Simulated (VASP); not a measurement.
# Ca (P6_3/mmc) in VASP: a series of runs

Ca is run at these levels: PBE, LDA, PBEsol, RPBE; tasks: electric field gradients.

Everything below comes from runs of VASP 6.6.1. Logs are shortened: lines on timing, memory, paths and dates and some standing lists are left out, and cuts for length are marked.

**1. The cell of the first run**

The structure is hexagonal, space group P6_3/mmc (No. 194). The conventional cell has a = 3.950 Å, b = 3.950 Å, c = 6.618 Å, α = 90.00°, β = 90.00°, γ = 120.00°. Ca (site symmetry -6m2) has 12 Ca at 3.95 to 4.02 Å within 5.2 Å.

This isn't the form of Ca at room conditions, which is fcc.

**2. Electric field gradients, PBE**

File INCAR:

```
SYSTEM = Ca
PREC = Accurate
ENCUT = 520
EDIFF = 1E-8
ISMEAR = -4
SIGMA = 0.1
LREAL = .FALSE.
LASPH = .TRUE.
NELM = 60
ALGO = Normal
ISIF = 2
LWAVE = .FALSE.
LCHARG = .FALSE.
GGA = PE
LEFG = .TRUE.
ISYM = 0
NBANDS = 17
```

File KPOINTS:

```
regular mesh
0
G
  11 11 6
  0 0 0
```

File POSCAR:

```
Ca
1.0
    3.9504811935      0.0000000000      0.0000000000
   -1.9752405967      3.4212170707      0.0000000000
    0.0000000000      0.0000000000      6.6178000000
Ca
2
Direct
    0.3333333333      0.6666666667      0.2500000000
    0.6666666667      0.3333333333      0.7500000000
```

Potentials or basis: VASP PAW PBE potentials, release 64 (Ca_sv).

The run is started by

```
$ cat potpaw_PBE.64/Ca_sv/POTCAR > POTCAR
$ mpirun -np 1 vasp_std > vasp.out
```

OUTCAR:

```text
SYSTEM = Ca
   PREC = Accurate
   ENCUT = 520
   EDIFF = 1E-8
   ISMEAR = -4
   LREAL = .FALSE.
   LASPH = .TRUE.
   NELM = 60
   ISIF = 2
   GGA = PE
   ISYM = 0

 ion  position               nearest neighbor table
   1  0.333  0.667  0.250-
   2  0.667  0.333  0.750-

IMPORTANT INFORMATION: All symmetrisations will be switched off!
NOSYMM: (Re-)initialisation of all symmetry stuff for point group C_1.

----------------------------------------------------------------------------------------

                                     Primitive cell

  volume of cell :      89.4426

  direct lattice vectors                    reciprocal lattice vectors
     3.950481193  0.000000000  0.000000000     0.253133720  0.146146821  0.000000000
    -1.975240597  3.421217071  0.000000000     0.000000000  0.292293643  0.000000000
     0.000000000  0.000000000  6.617800000     0.000000000  0.000000000  0.151107619

  length of vectors
     3.950481193  3.950481193  6.617800000     0.292293643  0.292293643  0.151107619

  position of ions in fractional coordinates (direct lattice)
     0.333333333  0.666666667  0.250000000
     0.666666667  0.333333333  0.750000000

  ion indices of the primitive-cell ions
   primitive index   ion index
                 1           1
                 2           2

----------------------------------------------------------------------------------------

 KPOINTS: regular mesh

Automatic generation of k-mesh.
 Grid dimensions read from file:
 generate k-points for:   11   11    6

 Generating k-lattice:

  Cartesian coordinates                     Fractional coordinates (reciprocal lattice)
     0.023012156  0.013286075  0.000000000     0.090909091  0.000000000  0.000000000
     0.000000000  0.026572149  0.000000000     0.000000000  0.090909091  0.000000000
     0.000000000  0.000000000  0.025184603     0.000000000  0.000000000  0.166666667

  Length of vectors
     0.026572149  0.026572149  0.025184603

  Shift w.r.t. Gamma in fractional coordinates (k-lattice)
     0.000000000  0.000000000  0.000000000

 TETIRR: Found   2176 inequivalent tetrahedra from     4356

 Subroutine IBZKPT returns following result:
 ===========================================

 Found    364 irreducible k-points:

 Following reciprocal coordinates:
            Coordinates               Weight
  0.000000  0.000000  0.000000      1.000000
  0.090909  0.000000  0.000000      2.000000
  0.000000  0.090909  0.000000      2.000000
 -0.090909  0.090909  0.000000      2.000000
  0.181818  0.000000  0.000000      2.000000
  0.000000  0.181818  0.000000      2.000000
[... 16 lines left out ...]
 -0.181818  0.272727  0.000000      2.000000
  0.090909  0.181818  0.000000      2.000000
 [... further k-points ...]
   k-points           NKPTS =    364   k-points in BZ     NKDIM =    364   number of bands    NBANDS=     17
   number of dos      NEDOS =    301   number of ions     NIONS =      2
   total plane-waves  NPLWV =  45000
   dimension x,y,z NGX =    30 NGY =   30 NGZ =   50
   dimension x,y,z NGXF=    60 NGYF=   60 NGZF=  100
   ions per type =               2
   NGX,Y,Z   is equivalent  to a cutoff of  12.62, 12.62, 12.56 a.u.
   NGXF,Y,Z  is equivalent  to a cutoff of  25.25, 25.25, 25.12 a.u.
 SYSTEM =  Ca
   PREC   = accura    normal or accurate (medium, high low for compatibility)
   ISTART =      0    job   : 0-new  1-cont  2-samecut
   ICHARG =      2    charge: 1-file 2-atom 10-const
   ISPIN  =      1    spin polarized calculation?
   LNONCOLLINEAR =      F non collinear calculations
   LSORBIT =      F    spin-orbit coupling
   LASPH  =      T    aspherical Exc in radial PAW
   ENCUT  =  520.0 eV  38.22 Ry    6.18 a.u.   7.35  7.35 12.30*2*pi/ulx,y,z
   NELM   =     60;   NELMIN=  2; NELMDL= -5     # of ELM steps
   EDIFF  = 0.1E-07   stopping-criterion for ELM
   LREAL  =      F    real-space projection
   EDIFFG = 0.1E-06   stopping-criterion for IOM
   NSW    =      0    number of steps for IOM
   IBRION =     -1    ionic relax: 0-MD 1-quasi-New 2-CG
   NFREE  =      0    steps in history (QN), initial steepest desc. (CG)
   ISIF   =      2    stress and relaxation
   ISYM   =      0    0-nonsym 1-usesym 2-fastsym
   POTIM  = 0.5000    time-step for ionic-motion
   TEBEG  =    0.0;   TEEND  =   0.0 temperature during run
   PSTRESS=    0.0 pullay stress
   NELECT =      20.0000    total number of electrons
   NUPDOWN=      -1.0000    fix difference up-down
   EMIN   =  10.00;   EMAX   =-10.00  energy-range for DOS
   EFERMI =   0.00;   METHOD = LEGACY
   ISMEAR =    -4;   SIGMA  =   0.10  broadening in eV -4-tet -1-fermi 0-gaus
   EFERMI_NEDOS =   21; number of points for ismear=-14 and -15
   IALGO  =     38    algorithm
   IMIX   =      4    mixing-type and parameters
     AMIX     =   0.40;   BMIX     =  1.00
     AMIX_MAG =   1.60;   BMIX_MAG =  1.00
  volume/ion in A,a.u.               =      44.72       301.79
  Fermi-wavevector in a.u.,A,eV,Ry     =   0.993658  1.877741 13.433785  0.987355
  Thomas-Fermi vector in A             =   2.125555
   LORBIT       =      0    0 simple, 1 ext, 2 COOP (PROOUT), +10 PAW based schemes
   GGA     = PE    functional components
   LHFCALC =     F    Hartree Fock is set to
   AEXX    =    0.0000 exact exchange contribution
   IVDW    =     0    specifies the selected vdW correction
   LEPSILON=     F    determine dielectric tensor
   LRPA    =     F    only Hartree local field effects (RPA)
 non-spin polarized calculation
 Fermi weights with tetrahedron method witout Bloechl corrections
  energy-cutoff  :      520.00
  volume of cell :       89.44
 maximum number of plane-waves:      2448
 NGX is ok and might be reduce to    30
   NGX = 15   NGY = 15   NGZ = 25

 number of electron      19.9999994 magnetization

 Free energy of the ion-electron system (eV)
  ---------------------------------------------------
  ext. energy  EPLUGINS =         0.00000000
  ---------------------------------------------------
  free energy    TOTEN  =        -3.82029283 eV

  energy without entropy =       -3.82029283  energy(sigma->0) =       -3.82029283

 E-fermi :   1.7667     XC(G=0):  -7.5559

 val. band max:        1.9924357863   @ k =   0.2727   0.4545   0.1667
 cond. band min:       1.6073430283   @ k =   0.0909   0.1818   0.0000
 fundamental gap:     -0.3850927580
 Fermi energy:         1.7666670918

 k-point     1 :       0.0000    0.0000    0.0000
  band No.  band energies     occupation
      1     -40.3952      2.00000
      2     -40.3861      2.00000
      3     -21.4204      2.00000
      4     -21.3341      2.00000
      5     -21.3341      2.00000
      6     -21.3207      2.00000
[... 9 lines left out ...]
     16       4.2743      0.00000
     17       4.7123      0.00000

 k-point     2 :       0.0909    0.0000    0.0000
  band No.  band energies     occupation
      1     -40.3944      2.00000
      2     -40.3857      2.00000
      3     -21.4176      2.00000
      4     -21.3414      2.00000
      5     -21.3363      2.00000
      6     -21.3282      2.00000
[... 9 lines left out ...]
     16       4.3617      0.00000
     17       4.5703      0.00000

 k-point     3 :       0.0000    0.0909    0.0000
  band No.  band energies     occupation
      1     -40.3944      2.00000
      2     -40.3857      2.00000
      3     -21.4176      2.00000
      4     -21.3414      2.00000
      5     -21.3363      2.00000
      6     -21.3282      2.00000
[... 9 lines left out ...]
     16       4.3617      0.00000
     17       4.5769      0.00000

 k-point     4 :      -0.0909    0.0909    0.0000
  band No.  band energies     occupation
      1     -40.3944      2.00000
      2     -40.3857      2.00000
      3     -21.4176      2.00000
      4     -21.3414      2.00000
      5     -21.3363      2.00000
      6     -21.3282      2.00000
[... 9 lines left out ...]
     16       4.3617      0.00000
     17       4.5678      0.00000
[... 343 lines left out ...]
      1     -40.3905      2.00000
      2     -40.3836      2.00000
      3     -21.4021      2.00000
      4     -21.3748      2.00000
      5     -21.3662      2.00000
      6     -21.3460      2.00000
[... 9 lines left out ...]
     16       4.4037      0.00000
     17       4.6218      0.00000

 k-point    23 :      -0.1818    0.2727    0.0000
  band No.  band energies     occupation
      1     -40.3905      2.00000
      2     -40.3836      2.00000
      3     -21.4021      2.00000
      4     -21.3748      2.00000
      5     -21.3662      2.00000
      6     -21.3460      2.00000
[... 9 lines left out ...]
     16       4.4037      0.00000
     17       4.6217      0.00000

 k-point    24 :       0.0909    0.1818    0.0000
  band No.  band energies     occupation
      1     -40.3905      2.00000
      2     -40.3836      2.00000
      3     -21.4021      2.00000
      4     -21.3748      2.00000
      5     -21.3662      2.00000
      6     -21.3460      2.00000
[... 9 lines left out ...]
     16       4.4037      0.00000
     17       4.6216      0.00000

 [... further k-points ...]

------------------------ aborting loop because EDIFF is reached ----------------------------------------

  FORCE on cell =-STRESS in cart. coord.  units (eV):
  Direction    XX          YY          ZZ          XY          YZ          ZX
  --------------------------------------------------------------------------------------
  -------------------------------------------------------------------------------------
  Total       -0.3643626     -0.3643149     -0.7771499      0.0000409      0.0028188     -0.0048821
  in kB       -6.5267979     -6.5259424    -13.9210221      0.0007320      0.0504924     -0.0874523
  external PRESSURE =      -8.9912541 kB  Pullay stress =       0.0000000 kB

 VOLUME and BASIS-vectors are now :
 -----------------------------------------------------------------------------
  energy-cutoff  :      520.00
  volume of cell :       89.44
      direct lattice vectors                 reciprocal lattice vectors
     3.950481193  0.000000000  0.000000000     0.253133720  0.146146821  0.000000000
    -1.975240597  3.421217071  0.000000000     0.000000000  0.292293643  0.000000000
     0.000000000  0.000000000  6.617800000     0.000000000  0.000000000  0.151107619

 POSITION                                       TOTAL-FORCE (eV/Angst)
 -----------------------------------------------------------------------------------
     -0.00000      2.28081      1.65445         0.000025     -0.000014      0.000025
      1.97524      1.14041      4.96335        -0.000025      0.000014     -0.000025
 -----------------------------------------------------------------------------------
    total drift:                                0.000000     -0.000000     -0.000000

  FREE ENERGIE OF THE ION-ELECTRON SYSTEM (eV)
  ---------------------------------------------------
  free  energy   TOTEN  =        -3.8202928276 eV

  energy  without entropy=       -3.8202928276  energy(sigma->0) =       -3.82029283

 Electric field gradients (V/A^2)
---------------------------------------------------------------------
 ion       V_xx      V_yy      V_zz      V_xy      V_xz      V_yz
---------------------------------------------------------------------
   1       1.610     1.613    -3.223     0.003     0.049    -0.028
   2       1.610     1.613    -3.223     0.003     0.049    -0.028
---------------------------------------------------------------------

 Electric field gradients after diagonalization (V/A^2)
 (convention: |V_zz| > |V_xx| > |V_yy|)
----------------------------------------------------------------------
 ion       V_xx      V_yy      V_zz     asymmetry (V_yy - V_xx)/ V_zz
----------------------------------------------------------------------
   1       1.615     1.609    -3.224       0.002
   2       1.615     1.609    -3.224       0.002
----------------------------------------------------------------------

           NMR quadrupolar parameters

 Cq : quadrupolar parameter    Cq=e*Q*V_zz/h
 eta: asymmetry parameters     (V_yy - V_xx)/ V_zz
 Q  : nuclear electric quadrupole moment in mb (millibarn)
----------------------------------------------------------------------
 ion       Cq(MHz)       eta       Q (mb)
----------------------------------------------------------------------
   1      -0.008       0.002       1.000
   2      -0.008       0.002       1.000
----------------------------------------------------------------------
```

Wall time 16 min (1 thread of Intel Xeon 8259CL, shared host); peak memory 0.57 GiB.

Results:

* Free energy: -3.8203 eV
* Pressure: -0.9 GPa
* Band gap on the k mesh: zero (bands 10 and 11 overlap by 0.55 eV)
* Largest electric field gradient by atom: Ca -3.2 V/Å²

Levels at points of the mesh, in eV from the Fermi level:
```tsv
k point	band 8	band 9	band 10	band 11	band 12	band 13
(0.00, 0.00, 0.00)	-23.08	-3.95	-1.09	-0.32	2.12	2.24
(0.00, 0.00, 0.50)	-23.09	-3.01	-3.01	1.29	1.29	2.24
```

Electric field gradients, principal values (V/Å²):
| atom | least | middle | greatest (by size) |
| --- | --- | --- | --- |
| 1 Ca | 1.609 | 1.615 | -3.224 |
| 2 Ca | 1.609 | 1.615 | -3.224 |

Caveat: without QUAD_EFG the Cq values of the log hold for a quadrupole moment of 1 mb, not for the nuclei; tetrahedron occupations give inexact forces and stress in metals.

(Continued in part 2 of 3.)

The gap in the log of VASP goes by the Fermi energy; the results here count the filled bands.